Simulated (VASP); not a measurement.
A run of VASP 6.6.1:

INCAR

```
SYSTEM = Al2O3
  PREC = Accurate
  ENCUT = 600
  EDIFF = 1E-7
  ISMEAR = 0
  SIGMA = 0.01
  LREAL = .FALSE.
  LASPH = .TRUE.
  NELM = 120
  ALGO = Normal
  ISIF = 3
  LWAVE = .FALSE.
  LCHARG = .FALSE.
  GGA = CA
  IBRION = 2
  NSW = 80
  EDIFFG = -0.001
  PSTRESS = 10.0
  GGA_COMPAT = .FALSE.
  NELMIN = 4
```

Contents of KPOINTS:

```
Automatic mesh
0
Gamma
  4 4 2
  0.5 0.5 0.5
```

Contents of POSCAR:

```
Al2O3
1.0
    1.3369590000     -4.4770650000      0.0000000000
    1.3369590000      4.4770650000      0.0000000000
    0.0000000000      0.0000000000      7.0450320000
Al O
4 6
Direct
    0.0000000000      0.0000000000      0.0000000000
    0.0000000000      0.0000000000      0.5000000000
    0.2460190000      0.7539810000      0.2500000000
    0.7539810000      0.2460190000      0.7500000000
    0.6332000000      0.3668000000      0.4199380000
    0.6332000000      0.3668000000      0.0800620000
    0.3668000000      0.6332000000      0.5800620000
    0.3668000000      0.6332000000      0.9199380000
    0.8926610000      0.1073390000      0.2500000000
    0.1073390000      0.8926610000      0.7500000000
```

Potentials or basis: VASP PAW LDA potentials, release 64 (Al, O).

Command:

```bash
$ cat potpaw_LDA.64/Al/POTCAR potpaw_LDA.64/O/POTCAR > POTCAR
$ mpirun -np 1 vasp_std > vasp.out
```

Hardware: 1 thread of Intel(R) Xeon(R) Platinum 8259CL CPU @ 2.50GHz (Skylake/Cascade Lake), with other jobs on the host.

Problem. Estimate the wall time of this run.

Solution. Run time: 3.6 min on 1 thread of Intel(R) Xeon(R) Platinum 8259CL CPU @ 2.50GHz (Skylake/Cascade Lake), with other jobs on the host, peak memory 0.22 GiB. Counts: scf iterations 114, k points 6, ion steps 15.
